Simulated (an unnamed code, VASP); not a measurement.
# GaN: VASP beside the unnamed code

Contents of POSCAR:

```
GaN
1.0
    3.0876054770      0.0000000000      0.0000000000
   -1.5438027385      2.6739447799      0.0000000000
    0.0000000000      0.0000000000      5.1835962425
Ga N
2 2
Direct
    0.3333333333      0.6666666667      0.9991101046
    0.6666666667      0.3333333333      0.4991101046
    0.3333333333      0.6666666667      0.3758898954
    0.6666666667      0.3333333333      0.8758898954
```

File INCAR.step1:

```
PREC     = Accurate       # precision mode
ENCUT    = 520            # plane-wave cutoff, eV
ISMEAR   = 0              # smearing method
SIGMA    = 0.05           # smearing width, eV
LREAL    = False          # projectors in reciprocal space
LASPH    = True           # aspherical terms in the spheres
NELM     = 60             # most SCF steps
NBANDS   = 26             # bands
GGA      = PE             # functional
ALGO     = Normal         # electronic algorithm
EDIFF    = 1E-4           # SCF threshold, eV
LWAVE    = True           # write WAVECAR
LCHARG   = False          # write CHGCAR
```

Contents of INCAR.step2:

```
PREC     = Accurate       # precision mode
ENCUT    = 520            # plane-wave cutoff, eV
EDIFF    = 1E-6           # SCF threshold, eV
ISMEAR   = 0              # smearing method
SIGMA    = 0.05           # smearing width, eV
LREAL    = False          # projectors in reciprocal space
LASPH    = True           # aspherical terms in the spheres
NELM     = 60             # most SCF steps
ALGO     = Normal         # electronic algorithm
ISIF     = 2              # what is computed and relaxed
LWAVE    = False          # write WAVECAR
LCHARG   = False          # write CHGCAR
METAGGA  = R2SCAN         # meta-GGA
LMIXTAU  = True         
NBANDS   = 26             # bands
ISTART   = 1
```

File KPOINTS:

```
regular mesh
0
Gamma
  12 12 6
```

Input for the unnamed code:

```yaml
crystal:
  lattice:
    - [3.087605477, 0.0, 0.0]
    - [-1.5438027385, 2.6739447799, 0.0]
    - [0.0, 0.0, 5.1835962425]
  atoms:
    - { symbol: Ga, position: [0.3333333333, 0.6666666667, 0.9991101046] }
    - { symbol: Ga, position: [0.6666666667, 0.3333333333, 0.4991101046] }
    - { symbol: "N", position: [0.3333333333, 0.6666666667, 0.3758898954] }
    - { symbol: "N", position: [0.6666666667, 0.3333333333, 0.8758898954] }
basis:
  ecutwfc: 500
kpoints:
  mp_grid: { grid: [12, 12, 6] }
hamiltonian:
  xc: r2scan
scf:
  occupations: { method: gaussian, width: 0.05 }
output:
  forces: true
  stress: true
  eigenvalues: true
```

Change from the starting cell: strain -0.030 along x and y, +0.000 along z, atoms carried along.

Alike in both runs: task single point; functional r2SCAN; k mesh 12 × 12 × 6; occupations gaussian, width 0.05 eV; no spin polarisation.

|  | VASP | unnamed code |
| --- | --- | --- |
| version | VASP 6.6.1 | unnamed code |
| potentials or method | VASP PAW PBE potentials, release 64 (Ga_d, N) | scalar-relativistic, plane waves, PAW |
| plane-wave cutoff (eV) | 520 | 500 |
| valence electrons in the cell | 36 | 36 |

|  | VASP | unnamed code | unnamed code less VASP |
| --- | --- | --- | --- |
| gap on the k mesh at the Fermi level (eV) | 2.65 | 2.66 | +0.011 |
| least direct gap on the mesh (eV) | 2.65 | 2.66 | +0.011 |
| pressure (GPa) | 15.3 | 14.0 | -1.28 |
| traceless stress, the component that is largest in VASP (GPa) | -9.66 | -9.54 | +0.118 |
| rms of the force components (eV/Å) | 0.248 | 0.233 | -0.0151 |

VASP's potentials were made for PBE, not for r2SCAN. Atom by atom the forces differ by 0.015 eV/Å (rms over components). With one functional, cell and mesh, what is left measures potentials, basis and numerics.

Time and hardware:

|  | VASP | unnamed code |
| --- | --- | --- |
| wall time | not given | 5.4 s |
| run on | 1 core | 2 threads |
| processor | AMD EPYC 9R45 (Zen 5) | virtual AMD Turin (Zen 5) |
| launch command | `mpirun -np 1 vasp_std > vasp.out` | `dft run input.yaml --threads 2 --pin off --max-ram 5120MiB --backend cpu --events-out ev --progress --plain --runs-dir out` |

Each time is that of a single run on a shared host, so it is rough. A run may also have computed things that aren't shown. The unnamed code was a development build. These times show the scale of the cost.
